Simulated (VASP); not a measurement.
Wanted: the native input for a VASP 6.6.1 run.

| Item | Value |
| --- | --- |
| Task | single point |
| Functional | PBE |
| Potentials or basis | VASP PAW PBE potentials, release 64 (Li_sv, Si, N) |
| Cutoff | 520 eV |
| k mesh | 4 × 4 × 4 |
| Occupations | gaussian, width 0.1 eV |
| Spin | collinear spin, ferromagnetic start |
| Starting moments | [0.0, 0.0, 0.0, 0.0, 0.0, 0.0, 1.0, 1.0, 1.0, 1.0, 1.0, 1.0] μB |
| Dipole correction | no |
| Further INCAR settings | ALGO = Normal; EDIFF = 1e-06; NBANDS = 41 |

The structure of Li2SiN3 lies in POSCAR:

```
Li2SiN3
1.0
    2.8530818972     -4.4307932764      0.0000000000
    2.8530818972      4.4307932764      0.0000000000
   -2.4449843129      0.0000000000      4.9465735496
Li Si N
4 2 6
Direct
    0.8277394294      0.2076935077      0.5161722430
    0.2076935077      0.8277394294      0.0161722430
    0.4932153492      0.4482205462      0.9356104609
    0.4482205462      0.4932153492      0.4356104609
    0.8902669978      0.0840651405      0.9900740624
    0.0840651405      0.8902669978      0.4900740624
    0.4441817586      0.9053637360      0.5939859782
    0.9053637360      0.4441817586      0.0939859782
    0.0799154453      0.0674883350      0.7862628133
    0.0674883350      0.0799154453      0.2862628133
    0.4969226061      0.8049271480      0.8028944423
    0.8049271480      0.4969226061      0.3028944423
```

One way to write it, as run:

INCAR

```
SYSTEM = Li2SiN3
PREC     = Accurate       ! precision mode
ENCUT    = 520            ! plane-wave cutoff, eV
EDIFF    = 1E-6           ! SCF threshold, eV
ISMEAR   = 0              ! smearing method
SIGMA    = 0.1            ! smearing width, eV
LREAL    = .FALSE.        ! projectors in reciprocal space
LASPH    = .TRUE.         ! aspherical terms in the spheres
NELM     = 150            ! most SCF steps
ALGO     = Normal         ! electronic algorithm
ISIF     = 2              ! what is computed and relaxed
LWAVE    = .FALSE.        ! write WAVECAR
LCHARG   = .FALSE.        ! write CHGCAR
ISPIN    = 2              ! spin polarisation
MAGMOM   = 0 0 0 0 0 0 1 1 1 1 1 1 ! initial moments
LORBIT   = 11             ! projections on sites
GGA      = PE             ! functional
NBANDS   = 41             ! bands
```

KPOINTS

```
regular mesh
0
G
  4 4 4
  0 0 0
```

Potentials or basis: VASP PAW PBE potentials, release 64 (Li_sv, Si, N).

Run with:

```bash
$ cat potpaw_PBE.64/Li_sv/POTCAR potpaw_PBE.64/Si/POTCAR potpaw_PBE.64/N/POTCAR > POTCAR
$ mpirun -np 1 vasp_std > vasp.out
```

Results of the run:

| Quantity | Value |
| --- | --- |
| Largest force | 0.699 eV/Å |
| Net moment | 1.87 μB per cell |
| Site moments | Li +0.00, +0.01 (each value once); Si +0.01; N +0.32, +0.03, +0.22 (each value once) μB |
| Valence electrons inside the program's atomic spheres | Li 2.08; Si 1.68; N 3.74, 3.89, 3.75 (each value once) |

Caveat: a moment this small can come from the mesh or the smearing.

Run time: 3 min on 1 thread of AMD EPYC 9R45 (Zen 5), on a shared host, peak memory 0.36 GiB.
